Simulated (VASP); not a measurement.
## Be3CdO4: single point with PBE

Be3CdO4:

```
Be Cd O
1.0
     2.85670    0.00000    0.00000
     0.00000    2.85670    0.00000
     0.00000    0.00000    8.70016
Be Cd O
3 1 4
Direct
  0.50000 0.50000 0.70902
  0.00000 0.00000 0.50000
  0.50000 0.50000 0.29098
  0.00000 0.00000 0.00000
  0.00000 0.50000 0.60413
  0.50000 0.00000 0.81050
  0.50000 0.00000 0.39587
  0.00000 0.50000 0.18950
```

| Quantity | Value |
| --- | --- |
| Program | VASP 6.6.1 |
| Task | single point |
| Functional | PBE |
| Potentials or basis | VASP PAW PBE potentials, release 64 (Be, Cd, O) |
| Cutoff | 600 eV |
| k mesh | 4 × 4 × 2 |
| Occupations | gaussian, width 0.1 eV |
| Spin | no spin polarisation |
| Dipole correction | no |
| Further INCAR settings | ALGO = Normal; EDIFF = 1e-06; NBANDS = 31 |

| Item | Value |
| --- | --- |
| Pressure | 0.7 GPa |
| Largest force | 0.137 eV/Å |
| Band gap on the k mesh | 1.81 eV |

Forces in eV/Å, atoms in the order of the input:
```
Be   0.000  0.000  0.005
Be   0.000  0.000  0.000
Be   0.000  0.000 -0.005
Cd   0.000  0.000  0.000
O    0.000  0.000 -0.001
O    0.000  0.000 -0.137
O    0.000  0.000  0.001
O    0.000  0.000  0.137
```

Stress tensor (GPa, compression positive):
```
0.67 0.00 0.00
0.00 0.67 0.00
0.00 0.00 0.77
```

Levels at points of the mesh, in eV from the valence-band top:
```csv
k point,band 18,band 19,band 20,band 21,band 22,band 23,band 24,band 25
"(0.00, 0.00, 0.00)",-1.29,-0.89,0.00,0.00,1.81,6.31,7.19,7.43
"(0.50, 0.00, 0.00)",-1.67,-1.08,-1.04,-0.06,4.07,5.01,10.44,10.89
"(0.50, 0.50, 0.00)",-2.24,-2.24,-2.04,-1.97,5.50,5.50,8.87,8.87
"(0.00, 0.00, 0.50)",-1.08,-1.08,-0.08,-0.08,2.20,6.17,6.66,7.53
"(0.50, 0.00, 0.50)",-1.67,-1.52,-1.42,-0.06,4.09,5.03,10.43,10.68
"(0.50, 0.50, 0.50)",-2.44,-2.44,-2.35,-1.76,5.95,5.95,7.90,7.90
```

It took 30 s on 1 thread of Intel Xeon 8481C (shared host), peak memory 0.2 GiB.

Caveat: the k points lie up to 0.55 Å⁻¹ apart. A k mesh can miss the band edges.
